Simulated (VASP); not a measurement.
# Ti7Al24 (a cell with a defect) in VASP: single point with PBE

Aim: the single point of Ti7Al24 (a cell with a defect) with PBE.

Program: VASP 6.6.1. These are calculated values, not measurements. Logs are shortened: lines on timing, memory, paths and dates and some standing lists are left out, and cuts for length are marked.

### Step 1. The cell of the first run

The cell holds a defect, 31 atoms: a = 7.690 Å, b = 7.690 Å, c = 8.624 Å, α = 90.00°, β = 90.00°, γ = 90.00°.

### Step 2. Single point, PBE

Input file INCAR:

```
ALGO     = Normal         # electronic algorithm
EDIFF    = 1E-6           # SCF threshold, eV
ENCUT    = 400            # plane-wave cutoff, eV
GGA      = PE             # functional
GGA_COMPAT= False        
ISIF     = 2              # what is computed and relaxed
ISMEAR   = 1              # smearing method
LASPH    = True           # aspherical terms in the spheres
LCHARG   = False          # write CHGCAR
LREAL    = Auto         
LWAVE    = False          # write WAVECAR
NBANDS   = 99             # bands
NELM     = 120            # most SCF steps
PREC     = Accurate       # precision mode
SIGMA    = 0.1            # smearing width, eV
```

Input file KPOINTS:

```
k-points
0
Gamma
  1 1 1
```

Input file POSCAR:

```
Ti7Al24
1.0
    7.6895028900      0.0000000000      0.0000000000
    0.0000000000      7.6895028900      0.0000000000
    0.0000000000      0.0000000000      8.6237151300
Ti Al
7 24
Direct
    0.0056596637     -0.0023197859      0.0000887089
   -0.0005962674      0.4997219007     -0.0004777523
    0.2490682463      0.3516180485      0.4994916849
    0.4945555070     -0.0022426677      0.0001189742
    0.7496336346      0.2274932496      0.4995893226
    0.5006880230      0.4996679311     -0.0003737368
    0.7496176388      0.7783529164      0.4996346627
    0.0344443593     -0.0064543834      0.5000677707
    0.2501019933      0.2448930740     -0.0005114965
   -0.0009254174      0.2519657028      0.2568562350
    0.2498699887     -0.0006658428      0.7617669300
   -0.0011458478      0.2518425479      0.7427887985
    0.2498529525     -0.0006004289      0.2381898021
   -0.0471921274      0.5070166506      0.4999700170
    0.2501815823      0.7487110783     -0.0005082496
   -0.0030987699      0.7440309318      0.2630964690
    0.2507259608      0.4976081100      0.7751388931
   -0.0034492477      0.7442178099      0.7366998914
    0.2502856202      0.4975668850      0.2231102223
    0.4647823209     -0.0064675182      0.5001446517
    0.7500949128      0.2429526364     -0.0000204088
    0.5007126020      0.2514918100      0.2568447550
    0.7503658016     -0.0014535400      0.7567935515
    0.5011922169      0.2510791696      0.7429352551
    0.7501253439     -0.0016103772      0.2427431760
    0.5446400190      0.5072455340      0.5003668297
    0.7500861997      0.7523598187      0.0000068416
    0.5030344686      0.7445781713      0.2627956705
    0.7497270087      0.4951495636      0.7667567748
    0.5037637745      0.7451412766      0.7373047352
    0.7496398769      0.4953344910      0.2330849257
```

Potentials or basis: VASP PAW PBE potentials, release 64 (Ti_sv, Al).

On the command line:

```
cat potpaw_PBE.64/Ti_sv/POTCAR potpaw_PBE.64/Al/POTCAR > POTCAR
mpirun -np 1 vasp_gam > vasp.out
```

OUTCAR:

```text
EDIFF = 1E-6
   ENCUT = 400
   GGA = PE
   ISIF = 2
   ISMEAR = 1
   LASPH = True
   LREAL = Auto
   NELM = 120
   PREC = Accurate

 ion  position               nearest neighbor table
   1  0.006  0.998  0.000-   9 2.67  15 2.68  21 2.72  27 2.72  13 2.78  11 2.78  25 2.87  23 2.87
                            10 2.95  12 2.96  16 2.99  18 2.99
   2  0.999  0.500  1.000-  15 2.72  19 2.73  27 2.73  17 2.73   9 2.75  21 2.75  29 2.78  31 2.78
                            12 2.92  10 2.92  18 2.94  16 2.95
   3  0.249  0.352  0.499-  26 2.57  14 2.57  17 2.63  19 2.63  10 2.94  12 2.95  22 2.95  24 2.96

   4  0.495  0.998  0.000-   9 2.67  15 2.68  21 2.72  27 2.72  13 2.78  11 2.79  25 2.87  23 2.88
                            22 2.95  24 2.95  30 2.99  28 2.99
   5  0.750  0.227  0.500-  14 2.66  26 2.67  25 2.83  23 2.83   8 2.83  20 2.83  22 2.84  24 2.84
                            10 2.85  12 2.85  31 3.09  29 3.09
   6  0.501  0.500  1.000-  15 2.72  19 2.72  17 2.73  27 2.73   9 2.75  21 2.75  29 2.78  31 2.78
                            24 2.92  22 2.93  30 2.95  28 2.95
   7  0.750  0.778  0.500-  14 2.61  26 2.61  20 2.74   8 2.74  25 2.79  23 2.79  28 2.80  30 2.80
                            16 2.80  18 2.80
   8  0.034  0.994  0.500-   7 2.74  11 2.80  13 2.80  18 2.82  16 2.82   5 2.83  12 2.90  10 2.90
                            23 3.11  25 3.12  20 3.31
   9  0.250  0.245  0.999-   4 2.67   1 2.67  19 2.74  17 2.74   6 2.75   2 2.75  11 2.79  13 2.79
                            24 2.94  12 2.94  22 2.94  10 2.94
  10  0.999  0.252  0.257-  31 2.69  19 2.72  25 2.74  13 2.74   5 2.85  14 2.89   8 2.90   2 2.92
                            21 2.93   9 2.94   3 2.94   1 2.95
  11  0.250  0.999  0.762-  24 2.74  12 2.74  30 2.77  18 2.77   1 2.78   4 2.79   9 2.79  20 2.80
                             8 2.80  15 2.81
[... 23 lines left out ...]
                             1 2.87   4 2.88   8 3.11  20 3.12
  24  0.501  0.251  0.743-  29 2.69  17 2.72  23 2.73  11 2.74   5 2.84  26 2.89  20 2.90   6 2.92
                            21 2.93   9 2.94   4 2.95   3 2.96
  25  0.750  0.998  0.243-  28 2.73  16 2.73  22 2.74  10 2.74   7 2.79  21 2.81  27 2.82   5 2.83
                             4 2.87   1 2.87   8 3.12  20 3.12
  26  0.545  0.507  0.500-   3 2.57   7 2.61   5 2.67  30 2.76  28 2.76  29 2.79  31 2.79  24 2.89
                            22 2.90  14 3.14  17 3.28  19 3.29
  27  0.750  0.752  0.000-   1 2.72   4 2.72   2 2.73   6 2.73  31 2.82  29 2.82  25 2.82  23 2.83
                            30 2.95  28 2.96  18 2.96  16 2.96
  28  0.503  0.745  0.263-  31 2.71  25 2.73  19 2.74  26 2.76  13 2.77   7 2.80  20 2.82   6 2.95
                            27 2.96   4 2.99  15 2.99
  29  0.750  0.495  0.767-  12 2.69  24 2.69  30 2.71  18 2.71   6 2.78   2 2.78  14 2.78  26 2.79
                            21 2.79  27 2.82   5 3.09
  30  0.504  0.745  0.737-  29 2.71  23 2.72  17 2.74  26 2.76  11 2.77   7 2.80  20 2.81   6 2.95
                            27 2.95   4 2.99  15 2.99
  31  0.750  0.495  0.233-  22 2.69  10 2.69  28 2.71  16 2.71   6 2.78  14 2.78   2 2.78  26 2.79
                            21 2.79  27 2.82   5 3.09

  LATTYP: Found a simple tetragonal cell.
 ALAT       =     7.6895028900
 C/A-ratio  =     1.1214918901

  Lattice vectors:

 A1 = (   7.6895028900,   0.0000000000,   0.0000000000)
 A2 = (   0.0000000000,   7.6895028900,   0.0000000000)
 A3 = (   0.0000000000,   0.0000000000,   8.6237151300)

Analysis of symmetry for initial positions (statically):
=====================================================================
 Subroutine PRICEL returns:
 Original cell was already a primitive cell.

 Routine SETGRP: Setting up the symmetry group for a
 simple tetragonal supercell.

 Subroutine GETGRP returns: Found  1 space group operations
 (whereof  1 operations were pure point group operations)
 out of a pool of 16 trial point group operations.

The static configuration has the point symmetry C_1 .

Analysis of symmetry for dynamics (positions and initial velocities):
=====================================================================
 Subroutine PRICEL returns:
 Original cell was already a primitive cell.

 Routine SETGRP: Setting up the symmetry group for a
 simple tetragonal supercell.

 Subroutine GETGRP returns: Found  1 space group operations
 (whereof  1 operations were pure point group operations)
 out of a pool of 16 trial point group operations.

The dynamic configuration has the point symmetry C_1 .

 Subroutine INISYM returns: Found  1 space group operations
 (whereof  1 operations are pure point group operations),
 and found     1 'primitive' translations

----------------------------------------------------------------------------------------

                                     Primitive cell

  volume of cell :     509.9069

  direct lattice vectors                    reciprocal lattice vectors
     7.689502890  0.000000000  0.000000000     0.130047418  0.000000000  0.000000000
     0.000000000  7.689502890  0.000000000     0.000000000  0.130047418  0.000000000
     0.000000000  0.000000000  8.623715130     0.000000000  0.000000000  0.115959303

  length of vectors
     7.689502890  7.689502890  8.623715130     0.130047418  0.130047418  0.115959303

  position of ions in fractional coordinates (direct lattice)
     0.005659664  0.997680214  0.000088709
     0.999403733  0.499721901  0.999522248
     0.249068246  0.351618049  0.499491685
     0.494555507  0.997757332  0.000118974
     0.749633635  0.227493250  0.499589323
     0.500688023  0.499667931  0.999626263
[... 23 lines left out ...]
     0.503763775  0.745141277  0.737304735
     0.749639877  0.495334491  0.233084926

  ion indices of the primitive-cell ions
   primitive index   ion index
                 1           1
                 2           2
                 3           3
                 4           4
                 5           5
                 6           6
[... 23 lines left out ...]
                30          30
                31          31

----------------------------------------------------------------------------------------

 KPOINTS: k-points

Automatic generation of k-mesh.
 Grid dimensions read from file:
 generate k-points for:    1    1    1

 Generating k-lattice:

  Cartesian coordinates                     Fractional coordinates (reciprocal lattice)
     0.130047418  0.000000000  0.000000000     1.000000000  0.000000000  0.000000000
     0.000000000  0.130047418  0.000000000     0.000000000  1.000000000  0.000000000
     0.000000000  0.000000000  0.115959303     0.000000000  0.000000000  1.000000000

  Length of vectors
     0.130047418  0.130047418  0.115959303

  Shift w.r.t. Gamma in fractional coordinates (k-lattice)
     0.000000000  0.000000000  0.000000000

 Subroutine IBZKPT returns following result:
 ===========================================

 Found      1 irreducible k-points:

 Following reciprocal coordinates:
            Coordinates               Weight
  0.000000  0.000000  0.000000      1.000000
   k-points           NKPTS =      1   k-points in BZ     NKDIM =      1   number of bands    NBANDS=     99
   number of dos      NEDOS =    301   number of ions     NIONS =     31
   total plane-waves  NPLWV = 140000
   dimension x,y,z NGX =    50 NGY =   50 NGZ =   56
   dimension x,y,z NGXF=   100 NGYF=  100 NGZF=  112
   ions per type =               7  24
   NGX,Y,Z   is equivalent  to a cutoff of  10.81, 10.81, 10.80 a.u.
   NGXF,Y,Z  is equivalent  to a cutoff of  21.62, 21.62, 21.59 a.u.
 SYSTEM =  unknown system
   PREC   = accura    normal or accurate (medium, high low for compatibility)
   ISTART =      0    job   : 0-new  1-cont  2-samecut
   ICHARG =      2    charge: 1-file 2-atom 10-const
   ISPIN  =      1    spin polarized calculation?
   LNONCOLLINEAR =      F non collinear calculations
   LSORBIT =      F    spin-orbit coupling
   LASPH  =      T    aspherical Exc in radial PAW
   ENCUT  =  400.0 eV  29.40 Ry    5.42 a.u.  12.54 12.54 14.06*2*pi/ulx,y,z
   NELM   =    120;   NELMIN=  2; NELMDL= -5     # of ELM steps
   EDIFF  = 0.1E-05   stopping-criterion for ELM
   LREAL  =      T    real-space projection
   EDIFFG = 0.1E-04   stopping-criterion for IOM
   NSW    =      0    number of steps for IOM
[... 5 lines left out ...]
   TEBEG  =    0.0;   TEEND  =   0.0 temperature during run
   PSTRESS=    0.0 pullay stress
   NELECT =     156.0000    total number of electrons
   NUPDOWN=      -1.0000    fix difference up-down
   EMIN   =  10.00;   EMAX   =-10.00  energy-range for DOS
   EFERMI =   0.00;   METHOD = LEGACY
   ISMEAR =     1;   SIGMA  =   0.10  broadening in eV -4-tet -1-fermi 0-gaus
   EFERMI_NEDOS =   21; number of points for ismear=-14 and -15
   IALGO  =     38    algorithm
   IMIX   =      4    mixing-type and parameters
     AMIX     =   0.40;   BMIX     =  1.00
     AMIX_MAG =   1.60;   BMIX_MAG =  1.00
  volume/ion in A,a.u.               =      16.45       111.00
  Fermi-wavevector in a.u.,A,eV,Ry     =   1.103111  2.084578 16.556315  1.216855
  Thomas-Fermi vector in A             =   2.239565
   LORBIT       =      0    0 simple, 1 ext, 2 COOP (PROOUT), +10 PAW based schemes
   GGA     = PE    functional components
   LHFCALC =     F    Hartree Fock is set to
   AEXX    =    0.0000 exact exchange contribution
   IVDW    =     0    specifies the selected vdW correction
   LEPSILON=     F    determine dielectric tensor
   LRPA    =     F    only Hartree local field effects (RPA)
 non-spin polarized calculation
 Methfessel and Paxton  Order N= 1 SIGMA  =   0.10
  energy-cutoff  :      400.00
  volume of cell :      509.91
 maximum number of plane-waves:      4643
 NGX is ok and might be reduce to    50
   NGX = 25   NGY = 25   NGZ = 29

 number of electron     156.0000013 magnetization

 Free energy of the ion-electron system (eV)
  ---------------------------------------------------
  ext. energy  EPLUGINS =         0.00000000
  ---------------------------------------------------
  free energy    TOTEN  =      -148.93298898 eV

  energy without entropy =     -148.94960670  energy(sigma->0) =     -148.93852822

 E-fermi :   8.0198     XC(G=0): -10.5090

 val. band max:        7.9414680496   @ k =   0.0000   0.0000   0.0000
 cond. band min:       8.1027869141   @ k =   0.0000   0.0000   0.0000
 fundamental gap:      0.1613188644
 Fermi energy:         8.0198452635

 k-point     1 :       0.0000    0.0000    0.0000
  band No.  band energies     occupation
      1     -48.5468      2.00000
      2     -48.4953      2.00000
      3     -48.4928      2.00000
      4     -48.4825      2.00000
      5     -48.4790      2.00000
      6     -48.2615      2.00000
[... 82 lines left out ...]
     89       9.6210     -0.00000
     90       9.6444     -0.00000
 [bands above 90 left out]

------------------------ aborting loop because EDIFF is reached ----------------------------------------

  FORCE on cell =-STRESS in cart. coord.  units (eV):
  Direction    XX          YY          ZZ          XY          YZ          ZX
  --------------------------------------------------------------------------------------
  -------------------------------------------------------------------------------------
  Total        4.5581509    -13.5084931     14.9385015      0.0347887      0.0816619      0.0472513
  in kB       14.3221542    -42.4450020     46.9382277      0.1093094      0.2565895      0.1484683
  external PRESSURE =       6.2717933 kB  Pullay stress =       0.0000000 kB

 VOLUME and BASIS-vectors are now :
 -----------------------------------------------------------------------------
  energy-cutoff  :      400.00
  volume of cell :      509.91
      direct lattice vectors                 reciprocal lattice vectors
     7.689502890  0.000000000  0.000000000     0.130047418  0.000000000  0.000000000
     0.000000000  7.689502890  0.000000000     0.000000000  0.130047418  0.000000000
     0.000000000  0.000000000  8.623715130     0.000000000  0.000000000  0.115959303

 POSITION                                       TOTAL-FORCE (eV/Angst)
 -----------------------------------------------------------------------------------
      0.04352      7.67166      0.00077        -0.058425      0.105692     -0.025249
      7.68492      3.84261      8.61960        -0.012243      0.170508      0.002690
      1.91521      2.70377      4.30747         0.020615     -4.159501      0.000347
      3.80289      7.67226      0.00103         0.046282      0.108082     -0.028630
      5.76431      1.74931      4.30832         0.001479      0.457535      0.027413
      3.85004      3.84220      8.62049         0.002610      0.171017      0.000731
[... 23 lines left out ...]
      3.87369      5.72977      6.35831         0.147699      0.220036      0.017511
      5.76436      3.80888      2.01006        -0.001538      0.036105      0.200905
 -----------------------------------------------------------------------------------
    total drift:                               -0.000545     -0.003246      0.003101

  FREE ENERGIE OF THE ION-ELECTRON SYSTEM (eV)
  ---------------------------------------------------
  free  energy   TOTEN  =      -148.9329889837 eV

  energy  without entropy=     -148.9496066969  energy(sigma->0) =     -148.93852822
```

It took 2 min on 1 thread of Intel Xeon 8481C, shared host; peak memory 0.34 GiB.

What came out:

| Item | Value |
| --- | --- |
| Free energy | -148.9330 eV |
| Pressure | 0.6 GPa |
| Largest force | 4.160 eV/Å |

Forces in eV/Å, atoms in the order of the input:
```
Ti  -0.058  0.106 -0.025
Ti  -0.012  0.171  0.003
Ti   0.021 -4.160  0.000
Ti   0.046  0.108 -0.029
Ti   0.001  0.458  0.027
Ti   0.003  0.171  0.001
Ti   0.000  0.092  0.025
Al  -0.376 -0.004 -0.012
Al  -0.005  0.161  0.007
Al  -0.093  0.018 -0.218
Al  -0.004  0.160 -0.045
Al  -0.077  0.024  0.210
Al  -0.001  0.164  0.045
Al   0.642  0.376 -0.001
Al  -0.006  0.018  0.006
Al  -0.150  0.226 -0.015
Al  -0.021  0.123 -0.536
Al  -0.144  0.221  0.015
Al  -0.009  0.108  0.569
Al   0.379 -0.007 -0.016
Al  -0.004  0.105  0.002
Al   0.092  0.022 -0.212
Al  -0.008  0.135 -0.031
Al   0.075  0.029  0.205
Al  -0.006  0.142  0.043
Al  -0.583  0.390 -0.011
Al  -0.001  0.122 -0.002
Al   0.155  0.226 -0.015
Al  -0.002  0.043 -0.209
Al   0.148  0.220  0.018
Al  -0.002  0.036  0.201
```

Caveat: the k points lie up to 0.82 Å⁻¹ apart, too coarse for converged energies, forces and pressures.
